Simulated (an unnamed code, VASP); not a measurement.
**Two plane-wave programs on MgS**

Contents of INCAR:

```
  PREC = Accurate
  ENCUT = 520
  EDIFF = 1E-6
  ISMEAR = 0
  SIGMA = 0.1
  LREAL = F
  LASPH = T
  NELM = 100
  ALGO = Normal
  ISIF = 2
  LWAVE = F
  LCHARG = F
  GGA = PE
  NBANDS = 36
```

File KPOINTS:

```
regular mesh
0
Gamma
  4 4 4
```

Contents of POSCAR:

```
MgS
1.0
    6.7064835600      0.0000000000      0.0000000000
    0.0000000000      6.7064835600      0.0000000000
    0.0000000000      0.0000000000      6.7064835600
Mg S
6 6
Direct
    0.5000000000      0.0000000000      0.7500000000
    0.7500000000      0.5000000000      0.0000000000
    0.0000000000      0.7500000000      0.5000000000
    0.5000000000      0.0000000000      0.2500000000
    0.2500000000      0.5000000000      0.0000000000
    0.0000000000      0.2500000000      0.5000000000
    0.0000000000      0.5000000000      0.7500000000
    0.7500000000      0.0000000000      0.5000000000
    0.5000000000      0.7500000000      0.0000000000
    0.0000000000      0.5000000000      0.2500000000
    0.2500000000      0.0000000000      0.5000000000
    0.5000000000      0.2500000000      0.0000000000
```

Input for the unnamed code:

```yaml
crystal:
  lattice:
    - [6.70648356, 0.0, 0.0]
    - [0.0, 6.70648356, 0.0]
    - [0.0, 0.0, 6.70648356]
  atoms:
    - { symbol: Mg, position: [0.5, 0.0, 0.75] }
    - { symbol: Mg, position: [0.75, 0.5, 0.0] }
    - { symbol: Mg, position: [0.0, 0.75, 0.5] }
    - { symbol: Mg, position: [0.5, 0.0, 0.25] }
    - { symbol: Mg, position: [0.25, 0.5, 0.0] }
    - { symbol: Mg, position: [0.0, 0.25, 0.5] }
    - { symbol: S, position: [0.0, 0.5, 0.75] }
    - { symbol: S, position: [0.75, 0.0, 0.5] }
    - { symbol: S, position: [0.5, 0.75, 0.0] }
    - { symbol: S, position: [0.0, 0.5, 0.25] }
    - { symbol: S, position: [0.25, 0.0, 0.5] }
    - { symbol: S, position: [0.5, 0.25, 0.0] }
basis:
  ecutwfc: 420
kpoints:
  mp_grid: { grid: [4, 4, 4] }
hamiltonian:
  xc: pbe
scf:
  occupations: { method: gaussian, width: 0.1 }
  lower_state_search: "off"
output:
  forces: true
  stress: true
  eigenvalues: true
```

Alike in both runs: task single point; functional PBE; k mesh 4 × 4 × 4; occupations gaussian, width 0.1 eV; no spin polarisation.

|  | VASP | unnamed code |
| --- | --- | --- |
| version | VASP 6.6.1 | unnamed code |
| potentials or method | VASP PAW PBE potentials, release 64 (Mg, S) | scalar-relativistic, plane waves, PAW |
| plane-wave cutoff (eV) | 520 | 420 |
| valence electrons in the cell | 48 | 96 |

|  | VASP | unnamed code | unnamed code less VASP |
| --- | --- | --- | --- |
| gap on the k mesh at the Fermi level (eV) | 3.28 | 3.28 | +0.004 |
| least direct gap on the mesh (eV) | 3.28 | 3.28 | +0.004 |
| pressure (GPa) | 6.8 | 6.9 | +0.11 |

With one functional, cell and mesh, what is left measures potentials, basis and numerics. VASP's potentials hold 48 valence electrons a cell and the unnamed code's 96, so a difference there can come from the potentials and not from the codes.

How long it took:

- unnamed code: 10 s of wall time on 1 thread of an Arm Neoverse V1, started by `dft run input.yaml --threads 1 --pin off --max-ram 2560MiB --backend cpu --events-out ev --progress --plain --runs-dir out`.

Each time is that of a single run on a host shared with other jobs, which can slow it. A run may also have computed things that aren't shown. The unnamed code was a development build.
